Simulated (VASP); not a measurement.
Write the native input for VASP 6.6.1 that does the following.

- Task: single point
- Functional: PBE
- Potentials or basis: VASP PAW PBE potentials, release 64 (C, Ga_d)
- Cutoff: 520 eV
- k mesh: 2 × 2 × 1
- Occupations: fermi-dirac, width 0.02 eV
- Spin: collinear spin, zero start
- Starting moments: [0.0, 0.0, 0.0, 0.0, 0.0, 0.0, 0.0, 0.0, 0.0, 0.0, 0.0, 0.0, 0.0, 0.0, 0.0, 0.0, 0.0, 0.0, 0.0] μB
- Dipole correction: no
- Further INCAR settings: LREAL = Auto; ALGO = Normal; EDIFF = 1e-07; NBANDS = 62

The structure of GaC18 lies in POSCAR:

```
GaC18
1.0
    7.3980000000      0.0000000000      0.0000000000
   -3.6990000000      6.4068560000      0.0000000000
    0.0000000000      0.0000000000     13.0000000000
C Ga
18 1
Direct
   -0.0044318840     -0.0086850711      0.0759985385
    0.2173062933      0.1013898237      0.0762366923
   -0.0054205792      0.3241628967      0.0762055385
    0.2164934429      0.4351426035      0.0765180000
   -0.0043935127      0.6579907524      0.0760133077
    0.2173321638      0.7696043114      0.0761724615
    0.3289693055     -0.0086850711      0.0759984615
    0.5511639782      0.1024293351      0.0760099231
    0.3282827585      0.3233422134      0.0765001538
    0.5518714400      0.4351424474      0.0765182308
    0.3282944986      0.6586736146      0.0764899231
    0.5518273545      0.7704324867      0.0764553846
    0.6627743619     -0.0076734985      0.0761773077
    0.8844874231      0.1024290229      0.0760096923
    0.6628052355      0.3241630528      0.0762050769
    0.8845081995      0.4357947174      0.0759899231
    0.6636011613      0.6586729903      0.0764893077
    0.8854943489      0.7696039992      0.0761723077
    0.4401355659      0.5470464765      0.2432248462
```

These files were run (other wordings do the same):

INCAR

```
SYSTEM = GaC18
  PREC = Accurate
  ENCUT = 520
  EDIFF = 1E-7
  ISMEAR = -1
  SIGMA = 0.02
  LREAL = Auto
  LASPH = .TRUE.
  NELM = 150
  ALGO = Normal
  ISIF = 2
  LWAVE = .FALSE.
  LCHARG = .TRUE.
  ISPIN = 2
  MAGMOM = 0 0 0 0 0 0 0 0 0 0 0 0 0 0 0 0 0 0 0
  LORBIT = 11
  GGA = PE
  LELF = .TRUE.
  LVHAR = .TRUE.
  NBANDS = 62
```

KPOINTS

```
Automatic mesh
0
G
  2 2 1
  0 0 0
```

Potentials or basis: VASP PAW PBE potentials, release 64 (C, Ga_d).

Launch:

```console
$ cat potpaw_PBE.64/C/POTCAR potpaw_PBE.64/Ga_d/POTCAR > POTCAR
$ mpirun -np 1 vasp_std > vasp.out
```

Results of the run:

- Largest force: 0.018 eV/Å
- Net moment: 0.00 μB per cell
- Valence electrons inside the program's atomic spheres: C 2.66, 2.65 (each value once); Ga 11.41

Caveat: the k points lie up to 0.49 Å⁻¹ apart; there is no dipole correction, which matters where the two faces differ; no moment was typed at the start, so none could form.

It took 15 min on 1 thread of Oxide Virtual Turin-like Processor (shared host), peak memory 0.89 GiB.
